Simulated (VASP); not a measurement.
# Si32C (a cell with a defect) in VASP: a series of runs

The runs below take Si32C (a cell with a defect) through single point, with PBE.

Everything below comes from runs of VASP 6.6.1. Logs are shortened: lines on timing, memory, paths and dates and some standing lists are left out, and cuts for length are marked.

## 1. The cell of the first run

The cell holds a defect, 33 atoms: a = 9.474 Å, b = 9.474 Å, c = 9.474 Å, α = 109.47°, β = 109.47°, γ = 109.47°.

## 2. Single point, PBE

INCAR

```
SYSTEM = Si32C
ALGO = Normal
EDIFF = 1E-6
ENCUT = 520
GGA = PE
GGA_COMPAT = .False.
ISIF = 2
ISMEAR = -1
LASPH = .True.
LCHARG = .True.
LELF = .True.
LREAL = Auto
LVHAR = .True.
LWAVE = .False.
NBANDS = 88
NELM = 120
PREC = Accurate
SIGMA = 0.01
```

KPOINTS

```
Automatic mesh
0
Gamma
  1 1 1
  0.25 0.25 0.25
```

POSCAR

```
Si32C
1.0
   -5.4697269700      5.4697269700      5.4697269700
    5.4697269700     -5.4697269700      5.4697269700
    5.4697269700      5.4697269700     -5.4697269700
Si C
32 1
Direct
   -0.0078761964     -0.0016210641      0.2457552185
    0.0061710194      0.2547399340      0.0058603556
   -0.0089507058      0.4983701619      0.7447124126
   -0.0240198606      0.7432389054      0.4842038474
    0.2431157210     -0.0016414227     -0.0116746725
    0.2310904520      0.2534636127      0.7393088767
    0.2516224946      0.5262724107      0.5052793030
    0.2305967659      0.7432739727      0.2296943907
    0.5465013413     -0.0016727982      0.8001804499
    0.4856675548      0.2534324032      0.4847637235
    0.4910226865      0.4983277588      0.2446961270
    0.4958541307      0.7419562117      0.0034824276
    0.7347108533     -0.0016401125      0.4967327580
    0.7522413369      0.2547581579      0.2598516521
    0.7237187394      0.4704740772     -0.0226267563
    0.7498124172      0.7419718467      0.7494920780
   -0.0173924719     -0.0016495261      0.4928178812
    0.0026817558      0.2593660636      0.2563214826
   -0.0161552206      0.4895678523     -0.0135807450
   -0.0051003595      0.7456016184      0.7404339639
    0.2391885139     -0.0016499302      0.2362349148
    0.2476315429      0.2511021300     -0.0068267344
    0.2415555088      0.5071850963      0.7463023027
    0.2285063989      0.7722781863      0.4821954295
    0.5041613481     -0.0016585621      0.0251525680
    0.4546061828      0.2244807615      0.7082883746
    0.4926418089      0.5071509353      0.4952175997
    0.4867915721      0.7455789721      0.2485587935
    0.7714507303     -0.0016555226      0.7577561544
    0.7395539637      0.2511244299      0.5013084993
    0.7327164722      0.4895308472      0.2374642988
    0.7417027226      0.7373884030     -0.0046529321
    0.3868160652     -0.0016185815      0.6407929202
```

Potentials or basis: VASP PAW PBE potentials, release 64 (Si, C).

Launch:

```
cat potpaw_PBE.64/Si/POTCAR potpaw_PBE.64/C/POTCAR > POTCAR
mpirun -np 1 vasp_std > vasp.out
```

OUTCAR:

```text
SYSTEM = Si32C
   EDIFF = 1E-6
   ENCUT = 520
   GGA = PE
   ISIF = 2
   ISMEAR = -1
   LASPH = .True.
   LREAL = Auto
   NELM = 120
   PREC = Accurate

 ion  position               nearest neighbor table
   1  0.992  0.998  0.246-  17 2.37  21 2.37  32 2.41  18 2.41
   2  0.006  0.255  0.006-  29 2.34  22 2.34  19 2.36  18 2.37
   3  0.991  0.498  0.745-  23 2.34  19 2.34  20 2.34  30 2.34
   4  0.976  0.743  0.484-  24 2.32  31 2.35  20 2.37  17 2.37
   5  0.243  0.998  0.988-  21 2.36  20 2.37  22 2.37  25 2.38
   6  0.231  0.253  0.739-  26 2.32  23 2.35  22 2.37  17 2.37
   7  0.252  0.526  0.505-  23 2.38  27 2.38  18 2.42  24 2.49
   8  0.231  0.743  0.230-  24 2.32  19 2.35  28 2.37  21 2.37
   9  0.547  0.998  0.800-  33 1.75  25 2.30  29 2.30  24 2.84  26 2.84
  10  0.486  0.253  0.485-  26 2.32  27 2.35  30 2.37  21 2.37
  11  0.491  0.498  0.245-  31 2.34  27 2.34  28 2.34  22 2.34
  12  0.496  0.742  0.003-  25 2.34  28 2.34  23 2.36  32 2.37
  13  0.735  0.998  0.497-  17 2.36  30 2.37  28 2.37  29 2.38
  14  0.752  0.255  0.260-  25 2.34  30 2.34  31 2.36  18 2.37
  15  0.724  0.470  0.977-  31 2.38  19 2.38  32 2.42  26 2.49
  16  0.750  0.742  0.749-  29 2.34  20 2.34  27 2.36  32 2.37
  17  0.983  0.998  0.493-  13 2.36   6 2.37   4 2.37   1 2.37
  18  0.003  0.259  0.256-  14 2.37   2 2.37   1 2.41   7 2.42
  19  0.984  0.490  0.986-   3 2.34   8 2.35   2 2.36  15 2.38
  20  0.995  0.746  0.740-  16 2.34   3 2.34   5 2.37   4 2.37
  21  0.239  0.998  0.236-   5 2.36  10 2.37   8 2.37   1 2.37
  22  0.248  0.251  0.993-   2 2.34  11 2.34   5 2.37   6 2.37
  23  0.242  0.507  0.746-   3 2.34   6 2.35  12 2.36   7 2.38
  24  0.229  0.772  0.482-  33 1.82   4 2.32   8 2.32   7 2.49   9 2.84
  25  0.504  0.998  0.025-   9 2.30  12 2.34  14 2.34   5 2.38
  26  0.455  0.224  0.708-  33 1.82   6 2.32  10 2.32  15 2.49   9 2.84
  27  0.493  0.507  0.495-  11 2.34  10 2.35  16 2.36   7 2.38
  28  0.487  0.746  0.249-  12 2.34  11 2.34  13 2.37   8 2.37
  29  0.771  0.998  0.758-   9 2.30  16 2.34   2 2.34  13 2.38
  30  0.740  0.251  0.501-  14 2.34   3 2.34  13 2.37  10 2.37
  31  0.733  0.490  0.237-  11 2.34   4 2.35  14 2.36  15 2.38
  32  0.742  0.737  0.995-  12 2.37  16 2.37   1 2.41  15 2.42
  33  0.387  0.998  0.641-   9 1.75  26 1.82  24 1.82

  LATTYP: Found a body centered cubic cell.
 ALAT       =    10.9394539400

  Lattice vectors:

 A1 = (  -5.4697269700,   5.4697269700,   5.4697269700)
 A2 = (   5.4697269700,  -5.4697269700,   5.4697269700)
 A3 = (   5.4697269700,   5.4697269700,  -5.4697269700)

Analysis of symmetry for initial positions (statically):
=====================================================================
 Subroutine PRICEL returns:
 Original cell was already a primitive cell.

 Routine SETGRP: Setting up the symmetry group for a
 body centered cubic supercell.

 Subroutine GETGRP returns: Found  1 space group operations
 (whereof  1 operations were pure point group operations)
 out of a pool of 48 trial point group operations.

The static configuration has the point symmetry C_1 .

Analysis of symmetry for dynamics (positions and initial velocities):
=====================================================================
 Subroutine PRICEL returns:
 Original cell was already a primitive cell.

 Routine SETGRP: Setting up the symmetry group for a
 body centered cubic supercell.

 Subroutine GETGRP returns: Found  1 space group operations
 (whereof  1 operations were pure point group operations)
 out of a pool of 48 trial point group operations.

The dynamic configuration has the point symmetry C_1 .

 Subroutine INISYM returns: Found  1 space group operations
 (whereof  1 operations are pure point group operations),
 and found     1 'primitive' translations

----------------------------------------------------------------------------------------

                                     Primitive cell

  volume of cell :     654.5713

  direct lattice vectors                    reciprocal lattice vectors
    -5.469726970  5.469726970  5.469726970     0.000000000  0.091412241  0.091412241
     5.469726970 -5.469726970  5.469726970     0.091412241  0.000000000  0.091412241
     5.469726970  5.469726970 -5.469726970     0.091412241  0.091412241  0.000000000

  length of vectors
     9.473845016  9.473845016  9.473845016     0.129276431  0.129276431  0.129276431

  position of ions in fractional coordinates (direct lattice)
     0.992123804  0.998378936  0.245755219
     0.006171019  0.254739934  0.005860356
     0.991049294  0.498370162  0.744712413
     0.975980139  0.743238905  0.484203847
     0.243115721  0.998358577  0.988325328
     0.231090452  0.253463613  0.739308877
[... 25 lines left out ...]
     0.741702723  0.737388403  0.995347068
     0.386816065  0.998381419  0.640792920

  ion indices of the primitive-cell ions
   primitive index   ion index
                 1           1
                 2           2
                 3           3
                 4           4
                 5           5
                 6           6
[... 25 lines left out ...]
                32          32
                33          33

----------------------------------------------------------------------------------------

 KPOINTS: Automatic mesh

Automatic generation of k-mesh.
 Grid dimensions read from file:
 generate k-points for:    1    1    1

 Generating k-lattice:

  Cartesian coordinates                     Fractional coordinates (reciprocal lattice)
     0.000000000  0.091412241  0.091412241     1.000000000  0.000000000  0.000000000
     0.091412241  0.000000000  0.091412241     0.000000000  1.000000000  0.000000000
     0.091412241  0.091412241  0.000000000     0.000000000  0.000000000  1.000000000

  Length of vectors
     0.129276431  0.129276431  0.129276431

  Shift w.r.t. Gamma in fractional coordinates (k-lattice)
     0.250000000  0.250000000  0.250000000

 Subroutine IBZKPT returns following result:
 ===========================================

 Found      1 irreducible k-points:

 Following reciprocal coordinates:
            Coordinates               Weight
  0.250000  0.250000  0.250000      2.000000
   k-points           NKPTS =      1   k-points in BZ     NKDIM =      1   number of bands    NBANDS=     88
   number of dos      NEDOS =    301   number of ions     NIONS =     33
   total plane-waves  NPLWV = 343000
   dimension x,y,z NGX =    70 NGY =   70 NGZ =   70
   dimension x,y,z NGXF=   140 NGYF=  140 NGZF=  140
   ions per type =              32   1
   NGX,Y,Z   is equivalent  to a cutoff of  12.28, 12.28, 12.28 a.u.
   NGXF,Y,Z  is equivalent  to a cutoff of  24.57, 24.57, 24.57 a.u.
 SYSTEM =  Si32C
   PREC   = accura    normal or accurate (medium, high low for compatibility)
   ISTART =      0    job   : 0-new  1-cont  2-samecut
   ICHARG =      2    charge: 1-file 2-atom 10-const
   ISPIN  =      1    spin polarized calculation?
   LNONCOLLINEAR =      F non collinear calculations
   LSORBIT =      F    spin-orbit coupling
   LASPH  =      T    aspherical Exc in radial PAW
   ENCUT  =  520.0 eV  38.22 Ry    6.18 a.u.  17.62 17.62 17.62*2*pi/ulx,y,z
   NELM   =    120;   NELMIN=  2; NELMDL= -5     # of ELM steps
   EDIFF  = 0.1E-05   stopping-criterion for ELM
   LREAL  =      T    real-space projection
   EDIFFG = 0.1E-04   stopping-criterion for IOM
   NSW    =      0    number of steps for IOM
   IBRION =     -1    ionic relax: 0-MD 1-quasi-New 2-CG
   NFREE  =      0    steps in history (QN), initial steepest desc. (CG)
   ISIF   =      2    stress and relaxation
   ISYM   =      2    0-nonsym 1-usesym 2-fastsym
   POTIM  = 0.5000    time-step for ionic-motion
   TEBEG  =    0.0;   TEEND  =   0.0 temperature during run
   PSTRESS=    0.0 pullay stress
   NELECT =     132.0000    total number of electrons
   NUPDOWN=      -1.0000    fix difference up-down
   EMIN   =  10.00;   EMAX   =-10.00  energy-range for DOS
   EFERMI =   0.00;   METHOD = LEGACY
   ISMEAR =    -1;   SIGMA  =   0.01  broadening in eV -4-tet -1-fermi 0-gaus
   EFERMI_NEDOS =   21; number of points for ismear=-14 and -15
   IALGO  =     38    algorithm
   IMIX   =      4    mixing-type and parameters
     AMIX     =   0.40;   BMIX     =  1.00
     AMIX_MAG =   1.60;   BMIX_MAG =  1.00
  volume/ion in A,a.u.               =      19.84       133.86
  Fermi-wavevector in a.u.,A,eV,Ry     =   0.960020  1.814176 12.539664  0.921639
  Thomas-Fermi vector in A             =   2.089268
   LORBIT       =      0    0 simple, 1 ext, 2 COOP (PROOUT), +10 PAW based schemes
   GGA     = PE    functional components
   LHFCALC =     F    Hartree Fock is set to
   AEXX    =    0.0000 exact exchange contribution
   IVDW    =     0    specifies the selected vdW correction
   LEPSILON=     F    determine dielectric tensor
   LRPA    =     F    only Hartree local field effects (RPA)
 non-spin polarized calculation
  energy-cutoff  :      520.00
  volume of cell :      654.57
 maximum number of plane-waves:     17604
 NGX is ok and might be reduce to    70

 number of electron     131.9999999 magnetization

 Free energy of the ion-electron system (eV)
  ---------------------------------------------------
  ext. energy  EPLUGINS =         0.00000000
  ---------------------------------------------------
  free energy    TOTEN  =      -177.23554010 eV

  energy without entropy =     -177.23554010  energy(sigma->0) =     -177.23554010

 E-fermi :   6.0369     XC(G=0):  -9.3810

 val. band max:        5.7839052195   @ k =   0.2500   0.2500   0.2500
 cond. band min:       6.2831563377   @ k =   0.2500   0.2500   0.2500
 fundamental gap:      0.4992511181
 Fermi energy:         6.0368721093

 k-point     1 :       0.2500    0.2500    0.2500
  band No.  band energies     occupation
      1      -7.0022      2.00000
      2      -5.4070      2.00000
      3      -5.3952      2.00000
      4      -5.3578      2.00000
      5      -4.6780      2.00000
      6      -3.7082      2.00000
[... 70 lines left out ...]
     77       7.4636      0.00000
     78       7.5145      0.00000
 [bands above 78 left out]

------------------------ aborting loop because EDIFF is reached ----------------------------------------

  FORCE on cell =-STRESS in cart. coord.  units (eV):
  Direction    XX          YY          ZZ          XY          YZ          ZX
  --------------------------------------------------------------------------------------
  -------------------------------------------------------------------------------------
  Total        1.4854426     14.2226615      1.4771880     -0.0016693     -0.0064028     -3.9702301
  in kB        3.6358799     34.8124445      3.6156753     -0.0040859     -0.0156720     -9.7178306
  external PRESSURE =      14.0213332 kB  Pullay stress =       0.0000000 kB

 VOLUME and BASIS-vectors are now :
 -----------------------------------------------------------------------------
  energy-cutoff  :      520.00
  volume of cell :      654.57
      direct lattice vectors                 reciprocal lattice vectors
    -5.469726970  5.469726970  5.469726970     0.000000000  0.091412241  0.091412241
     5.469726970 -5.469726970  5.469726970     0.091412241  0.000000000  0.091412241
     5.469726970  5.469726970 -5.469726970     0.091412241  0.091412241  0.000000000

 POSITION                                       TOTAL-FORCE (eV/Angst)
 -----------------------------------------------------------------------------------
      1.37843      1.31000      9.54329        -0.000956      0.002465     -0.000097
      1.39166     -1.32755      1.39506        -0.004945     -0.000544     -0.000126
      1.37855      6.76819      4.07334        -0.001135     -0.001941      0.000974
      1.37543      3.92149      6.75520        -0.001896      0.003543      0.000846
      9.53684      1.27490      1.38466        -0.000232     -0.001016      0.000613
      4.16619      3.92144     -1.39344         0.000427      0.004557      0.002854
[... 25 lines left out ...]
      5.42068      5.46787      2.64595         0.000659     -0.002352     -0.001923
      6.85006      0.15987      4.07169         0.008405     -0.017140     -0.003950
 -----------------------------------------------------------------------------------
    total drift:                                0.011111     -0.009036      0.001348

  FREE ENERGIE OF THE ION-ELECTRON SYSTEM (eV)
  ---------------------------------------------------
  free  energy   TOTEN  =      -177.2355400952 eV

  energy  without entropy=     -177.2355400952  energy(sigma->0) =     -177.23554010
```

It took 2.7 min on 1 thread of Intel Xeon 8481C, shared host; peak memory 0.67 GiB.

What came out:

| Property | Result |
| --- | --- |
| Free energy | -177.2355 eV |
| Pressure | 1.4 GPa |
| Largest force | 0.019 eV/Å |

Forces in eV/Å, atoms in the order of the input:
```
Si  -0.001  0.002  0.000
Si  -0.005 -0.001  0.000
Si  -0.001 -0.002  0.001
Si  -0.002  0.004  0.001
Si   0.000 -0.001  0.001
Si   0.000  0.005  0.003
Si  -0.001 -0.001  0.000
Si   0.002 -0.002 -0.003
Si   0.001  0.017  0.000
Si   0.004  0.002 -0.001
Si  -0.001 -0.002  0.001
Si   0.002 -0.003  0.003
Si   0.001  0.000 -0.001
Si  -0.001 -0.001 -0.003
Si  -0.002 -0.001  0.000
Si  -0.001 -0.001  0.002
Si   0.001  0.004  0.001
Si  -0.002 -0.001 -0.005
Si  -0.003  0.000  0.002
Si  -0.001  0.000 -0.001
Si  -0.002  0.002  0.000
Si   0.000  0.000  0.002
Si   0.002 -0.001 -0.003
Si  -0.001  0.001 -0.002
Si  -0.002  0.002  0.004
Si   0.004 -0.001  0.002
Si  -0.002  0.000  0.004
Si  -0.003  0.000 -0.002
Si   0.005 -0.004 -0.001
Si   0.000  0.000  0.001
Si   0.001  0.001  0.000
Si   0.001 -0.002 -0.002
C    0.008 -0.017 -0.004
```

Caveat: the k points lie up to 0.81 Å⁻¹ apart, too coarse for converged energies, forces and pressures.

## 3. Single point, PBE

INCAR

```
SYSTEM = Si32C
PREC = Accurate
ENCUT = 520
EDIFF = 1E-6
ISMEAR = -1
SIGMA = 0.01
LREAL = Auto
LASPH = .True.
NELM = 120
ALGO = Normal
ISIF = 2
LWAVE = .False.
LCHARG = .False.
GGA = PE
NBANDS = 88
GGA_COMPAT = .False.
```

KPOINTS is that of step 2.

POSCAR

```
Si32C
1.0
   -5.4697269700      5.4697269700      5.4697269700
    5.4697269700     -5.4697269700      5.4697269700
    5.4697269700      5.4697269700     -5.4697269700
Si C
32 1
Direct
   -0.0136509556     -0.0049855322      0.2491684699
   -0.0071902126      0.2401808184     -0.0079190424
    0.0249632204      0.5253259469      0.7678055089
   -0.0049053637      0.7559952302      0.5002135417
    0.2484400058      0.0013454968      0.0084058126
    0.2370576278      0.2460344012      0.7513279040
    0.2560870054      0.4950004845      0.5001775253
    0.2359871904      0.7360257691      0.2436188328
    0.4924801576     -0.0074529314      0.7566954480
    0.4821926240      0.2080495071      0.5006079856
    0.4949893322      0.4862815849      0.2491570434
    0.5010549000      0.7482235443      0.0082508689
    0.7081804122     -0.0181140669      0.5003488319
    0.7574165992      0.2573513281      0.2330294559
    0.7401821009      0.4929011109     -0.0077721430
    0.7460592681      0.7372279315      0.7514183107
   -0.0229174145      0.0048938457      0.5001459881
    0.0055361081      0.2492098797      0.2462459292
   -0.0119665936      0.4881037965     -0.0081621076
    0.0033765854      0.7599936017      0.7544019149
    0.2297544296     -0.0152892458      0.2457669290
    0.2444100971      0.2446449352      0.0003134526
    0.2594470451      0.5031679854      0.7541157031
    0.2454892186      0.7454056706      0.5001433371
    0.4964469003     -0.0035958833      0.0084836959
    0.4838832019      0.2391111123      0.7549913410
    0.5051987997      0.4770508682      0.5002420624
    0.4845625777      0.7295581702      0.2456848408
    0.7389689690     -0.0161173493      0.7548014778
    0.7998627763      0.3004395848      0.5006612789
    0.7492182009      0.5054631639      0.2463034275
    0.7445608387      0.7444216178      0.0003273472
    0.6415363179      0.1413207650      0.5023829370
```

Potentials or basis: VASP PAW PBE potentials, release 64 (Si, C).

Launch:

```
cat potpaw_PBE.64/Si/POTCAR potpaw_PBE.64/C/POTCAR > POTCAR
mpirun -np 1 vasp_std > vasp.out
```

Run time: 3.9 min. Hardware: 1 thread of Intel Xeon 8481C, shared host; peak memory 0.66 GiB.

It converged, with:

* Free energy: -177.2355 eV
* Pressure: 1.4 GPa
* Largest force: 0.012 eV/Å

Forces on the atoms (eV/Å):
```
Si  -0.002  0.000  0.000
Si  -0.002  0.001 -0.002
Si  -0.006 -0.001  0.005
Si   0.001 -0.001  0.000
Si   0.001  0.002  0.000
Si   0.000  0.002  0.003
Si  -0.003  0.003  0.000
Si  -0.001  0.001  0.001
Si   0.002  0.007  0.003
Si   0.002 -0.003  0.002
Si  -0.001  0.002  0.001
Si   0.000  0.001 -0.001
Si   0.001  0.002  0.002
Si   0.007  0.003 -0.001
Si   0.000 -0.002  0.000
Si   0.000  0.003  0.003
Si   0.000  0.004  0.001
Si   0.001  0.002 -0.003
Si  -0.004 -0.005  0.002
Si  -0.005 -0.002 -0.007
Si   0.004 -0.004 -0.003
Si   0.000  0.002 -0.006
Si   0.001 -0.003 -0.003
Si   0.003 -0.001 -0.004
Si   0.002  0.000 -0.001
Si   0.001 -0.006  0.004
Si   0.008 -0.004 -0.002
Si  -0.003  0.001  0.000
Si  -0.003  0.000  0.005
Si  -0.005  0.005  0.009
Si   0.003 -0.001 -0.003
Si   0.002 -0.001 -0.005
C   -0.004 -0.008  0.000
```

Stress tensor (GPa, compression positive):
```
 0.37  0.97  0.01
 0.97  0.35 -0.01
 0.01 -0.01  3.48
```

Levels at points of the mesh, in eV from the Fermi level:
| k point | band 63 | band 64 | band 65 | band 66 | band 67 | band 68 | band 69 | band 70 |
| --- | --- | --- | --- | --- | --- | --- | --- | --- |
| (0.25, 0.25, 0.25) | -1.08 | -1.04 | -0.96 | -0.25 | 0.25 | 0.90 | 1.04 | 1.06 |

Caveat: the k points lie up to 0.81 Å⁻¹ apart, too coarse for converged energies, forces and pressures.
